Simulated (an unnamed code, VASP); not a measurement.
## MgCu3H6Cl2O6 in VASP and in the unnamed code

```
Mg Cu H Cl O
1.0
     6.27330    0.00000    0.00000
    -3.13665    5.43284    0.00000
     0.00000    0.00000    5.74720
Mg Cu H Cl O
1 3 6 2 6
Direct
  0.00000 0.00000 0.00000
  0.50000 0.00000 0.00000
  0.00000 0.50000 0.00000
  0.50000 0.50000 0.00000
  0.20190 0.79810 0.32251
  0.20190 0.40380 0.32251
  0.59620 0.79810 0.32251
  0.79810 0.20190 0.67749
  0.40380 0.20190 0.67749
  0.79810 0.59620 0.67749
  0.66667 0.33333 0.38159
  0.33333 0.66667 0.61841
  0.64986 0.82493 0.15865
  0.17507 0.82493 0.15865
  0.17507 0.35014 0.15865
  0.82493 0.64986 0.84135
  0.82493 0.17507 0.84135
  0.35014 0.17507 0.84135
```

Alike in both runs: functional PBE; k mesh 4 × 4 × 4; occupations fermi-dirac, width 0.02 eV; collinear spin.

The unnamed code relaxed the structure, and its values are those at the end. VASP's run is a single point on that final structure, the one shown.

|  | VASP | unnamed code |
| --- | --- | --- |
| version | VASP 6.6.1 | unnamed code |
| potentials or method | VASP PAW PBE potentials, release 64 (Mg, Cu, H, Cl, O) | plane-wave PAW, scalar-relativistic |
| plane-wave cutoff (eV) | 520 | 420 |
| valence electrons in the cell | 91 | 123 |

```csv
,VASP,unnamed code,unnamed code less VASP
pressure (GPa),1.3,1.3,-0.04
rms of the force components (eV/Å),0.039,0.004,-0.0347
net moment per atom (μB),0.17,0.17,0.000
size of the moment on the site where the two differ most (μB),0.16,0.07,-0.088
```

Site moments also hang on the region over which each program counts them. With one functional, cell and mesh, what is left measures potentials, basis and numerics. VASP's potentials hold 91 valence electrons a cell and the unnamed code's 123, so a difference there can come from the potentials and not from the codes. The unnamed code's warnings: stress scf threshold loose.

Time and hardware:

- unnamed code: 89 s of wall time on 2 threads of an Arm Neoverse V2, started by `dft run input.yaml --threads 2 --pin off --max-ram 5120MiB --backend cpu --events-out ev --progress --plain --runs-dir out`.

Each time is that of a single run on a shared host, so it is rough. The unnamed code's time covers its whole relaxation, of 6 steps. The unnamed code was a development build.
